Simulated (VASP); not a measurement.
Input of a VASP 6.6.1 run:

Contents of INCAR:

```
PREC = Accurate
ENCUT = 500
EDIFF = 1E-6
ISMEAR = -1
SIGMA = 0.1
LREAL = F
LASPH = T
NELM = 200
ALGO = Normal
ISIF = 2
LWAVE = F
LCHARG = F
MAGMOM = 0 0 0
LORBIT = 11
LSORBIT = T
GGA_COMPAT = F
LORBMOM = T
GGA = PE
NBANDS = 14
```

KPOINTS

```
Automatic mesh
0
Gamma
  13 13 13
```

POSCAR

```
Al
1.0
    0.0000000000      2.0199631022      2.0199631022
    2.0199631022      0.0000000000      2.0199631022
    2.0199631022      2.0199631022      0.0000000000
Al
1
Direct
    0.0000000000      0.0000000000      0.0000000000
```

Potentials or basis: VASP PAW PBE potentials, release 64 (Al).

The run is started by

```console
$ cat potpaw_PBE.64/Al/POTCAR > POTCAR
$ mpirun -np 1 vasp_ncl > vasp.out
```

Question: Estimate the net moment.

Answer: 0.00 μB per cell.

Question: What does it give for the pressure?

Answer: 0.0 GPa.

Moments on the atoms (μB; x, y, z):
```
Al  0.00 0.00 0.00
```

Timing: the PBE single point with spin-orbit coupling behind this took 20 s of wall time on one MPI rank of Intel Xeon (Emerald Rapids). The host was shared, so the time is rough.
